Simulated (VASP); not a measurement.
Here is a VASP 6.6.1 calculation.

Contents of INCAR:

```
PREC = Accurate
ENCUT = 600
EDIFF = 1E-6
ISMEAR = -1
SIGMA = 0.1
LREAL = F
LASPH = T
NELM = 120
ALGO = Normal
ISIF = 2
LWAVE = F
LCHARG = T
LELF = T
LVHAR = T
NBANDS = 8
GGA_COMPAT = F
```

The input KPOINTS:

```
Automatic mesh
0
Gamma
  22 22 22
```

Contents of POSCAR:

```
C
1.0
   -1.0979097209      1.0979097209      1.0979097209
    1.0979097209     -1.0979097209      1.0979097209
    1.0979097209      1.0979097209     -1.0979097209
C
1
Direct
    0.0000000000      0.0000000000      0.0000000000
```

Potentials or basis: VASP PAW LDA potentials, release 64 (C).

Command:

```bash
$ cat potpaw_LDA.64/C/POTCAR > POTCAR
$ mpirun -np 1 vasp_std > vasp.out
```

(1) Predict the pressure.

(2) What does it give for the band gap on the k mesh?

## Answers

(1) 56.2 GPa.

(2) zero (bands 2 and 3 overlap by 16.26 eV).

Caveat: the cell stands under pressure.

The LDA single point behind this took 9 s (wall time) on one MPI rank of Intel Xeon 8481C. The host was shared with other jobs.
